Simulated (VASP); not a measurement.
A run of VASP 6.6.1 is set up as follows.

INCAR

```
SYSTEM = AcP
ALGO     = Normal         ! electronic algorithm
EDIFF    = 1E-6           ! SCF threshold, eV
ENCUT    = 520            ! plane-wave cutoff, eV
GGA      = PE             ! functional
ISIF     = 2              ! what is computed and relaxed
ISMEAR   = 0              ! smearing method
LASPH    = .TRUE.         ! aspherical terms in the spheres
LCHARG   = .FALSE.        ! write CHGCAR
LREAL    = .FALSE.        ! projectors in reciprocal space
LWAVE    = .FALSE.        ! write WAVECAR
NBANDS   = 15             ! bands
NELM     = 100            ! most SCF steps
PREC     = Accurate       ! precision mode
SIGMA    = 0.05           ! smearing width, eV
```

KPOINTS

```
k-points
0
G
  6 6 6
  0 0 0
```

POSCAR

```
AcP
1.0
    0.0000000000      3.1493660987      3.1493660987
    3.1493660987      0.0000000000      3.1493660987
    3.1493660987      3.1493660987      0.0000000000
Ac P
1 1
Direct
    0.5000000000      0.5000000000      0.5000000000
    0.0000000000      0.0000000000      0.0000000000
```

Potentials or basis: VASP PAW PBE potentials, release 64 (Ac, P).

Launch:

```bash
$ cat potpaw_PBE.64/Ac/POTCAR potpaw_PBE.64/P/POTCAR > POTCAR
$ mpirun -np 1 vasp_std > vasp.out
```

Problem. What does it give for the band gap on the k mesh?

Solution. 0.08 eV (least direct gap 0.20 eV).

Problem. What does it give for the pressure?

Solution. -0.1 GPa.

Caveat: spin-orbit coupling is left out, which moves the levels of the heavy elements. A k mesh can miss the band edges.

The PBE single point behind this (2 atoms in its input) took 23 s (wall time) on one MPI rank of Intel Xeon Platinum 8488C (Sapphire Rapids). The host was shared with other jobs, which can slow a run.
